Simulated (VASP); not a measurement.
A run of VASP 6.6.1 is set up as follows.

File INCAR:

```
ALGO     = Normal         # electronic algorithm
EDIFF    = 1E-6           # SCF threshold, eV
ENCUT    = 520            # plane-wave cutoff, eV
GGA      = CA             # functional
ISIF     = 2              # what is computed and relaxed
ISMEAR   = 0              # smearing method
ISPIN    = 2              # spin polarisation
LASPH    = True           # aspherical terms in the spheres
LCHARG   = False          # write CHGCAR
LDAU     = True           # DFT+U
LDAUJ    = 0 0 0        
LDAUL    = -1 2 -1        # shell
LDAUPRINT= 1            
LDAUTYPE = 2            
LDAUU    = 0 3 0          # U, eV
LMAXMIX  = 4              # l up to which the mixer works
LORBIT   = 11             # projections on sites
LREAL    = False          # projectors in reciprocal space
LWAVE    = False          # write WAVECAR
MAGMOM   = 0 2.85 0.08 0.08 0.08 # initial moments
NBANDS   = 32             # bands
NELM     = 150            # most SCF steps
PREC     = Accurate       # precision mode
SIGMA    = 0.05           # smearing width, eV
```

The input KPOINTS:

```
k-points
0
Gamma
  5 5 5
```

File POSCAR:

```
KCoF3
1.0
    4.0709990000      0.0000000000      0.0000000000
    0.0000000000      4.0709990000      0.0000000000
    0.0000000000      0.0000000000      4.0709990000
K Co F
1 1 3
Direct
    0.0000000000      0.0000000000      0.0000000000
    0.5000000000      0.5000000000      0.5000000000
    0.0000000000      0.5000000000      0.5000000000
    0.5000000000      0.0000000000      0.5000000000
    0.5000000000      0.5000000000      0.0000000000
```

Potentials or basis: VASP PAW LDA potentials, release 64 (K_sv, Co, F).

The run is started by

```console
$ cat potpaw_LDA.64/K_sv/POTCAR potpaw_LDA.64/Co/POTCAR potpaw_LDA.64/F/POTCAR > POTCAR
$ mpirun -np 1 vasp_std > vasp.out
```

Question: What does it give for the site moments?

Answer: K -0.00; Co +2.75; F +0.08 μB.

Question: What does it give for the pressure?

Answer: -7.7 GPa.

Question: What does it give for the net moment?

Answer: 3.00 μB per cell.

Eigenvalues of the final occupation matrices:
| site | spin | trace | eigenvalues |
| --- | --- | --- | --- |
| site 2 d | 1 | 4.94 | 0.97 0.97 0.97 1.02 1.02 |
| site 2 d | 2 | 2.22 | 0.11 0.11 0.66 0.66 0.66 |

Caveat: the cell stands under tension; a cell with one magnetic atom can't hold antiferromagnetic order, which such compounds often take. The state reached can hang on the start; a lower one may exist.

Cost: a run of the LDA+U single point behind this (5 atoms in its input) took 37 s on one MPI rank of Intel Xeon 8481C. The host was shared with other jobs, which can slow a run.
